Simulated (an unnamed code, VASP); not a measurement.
# Si5F in VASP and in the unnamed code

```
Si F
1.0
     4.34701    0.00000    0.00000
    -2.17350    3.76462    0.00000
     0.00000    0.00000    5.13822
Si F
5 1
Cartesian
  0.0000 2.5097 1.3381
  2.1735 1.2549 1.3381
  2.1735 1.2549 3.8001
  0.0000 2.5097 3.8001
  0.0000 0.0000 0.0000
  0.0000 0.0000 2.5691
```

Alike in both runs: task single point; functional PBE; k mesh 6 × 6 × 4; occupations gaussian, width 0.1 eV; collinear spin.

|  | VASP | unnamed code |
| --- | --- | --- |
| version | VASP 6.6.1 | unnamed code |
| potentials or method | VASP PAW PBE potentials, release 64 (Si, F) | scalar-relativistic, plane waves, PAW |
| plane-wave cutoff (eV) | 520 | 420 |
| valence electrons in the cell | 27 | 27 |

|  | VASP | unnamed code | unnamed code less VASP |
| --- | --- | --- | --- |
| gap on the k mesh at the Fermi level (eV) | none | none | - |
| pressure (GPa) | -0.1 | 0.0 | +0.10 |
| rms of the force components (eV/Å) | 0.005 | 0.006 | +0.0008 |
| net moment per atom (μB) | 0.00 | 0.00 | 0.000 |

Atom by atom the forces differ by 0.001 eV/Å (rms over components). A gap of «none» marks a metal or a gap that the smearing closes. The functional is the same, so the differences come from potentials, cutoffs and numerics. The unnamed code's warnings: filled band counts differ across k points, seeded moment not kept.

Time and hardware:

|  | VASP | unnamed code |
| --- | --- | --- |
| wall time | not given | 17 s |
| run on | 1 core | 1 thread |
| processor | Intel Xeon 6975P-C (Granite Rapids) | Arm Neoverse N1 |
| launch command | `mpirun -np 1 vasp_std > vasp.out` | `dft run input.yaml --threads 1 --pin off --max-ram 2048MiB --backend cpu --events-out ev --progress --plain --runs-dir out` |

Each run was timed once on a shared host, so it is rough. A time includes anything else that the run computed. The unnamed code was a development build. These times show the scale of the cost.
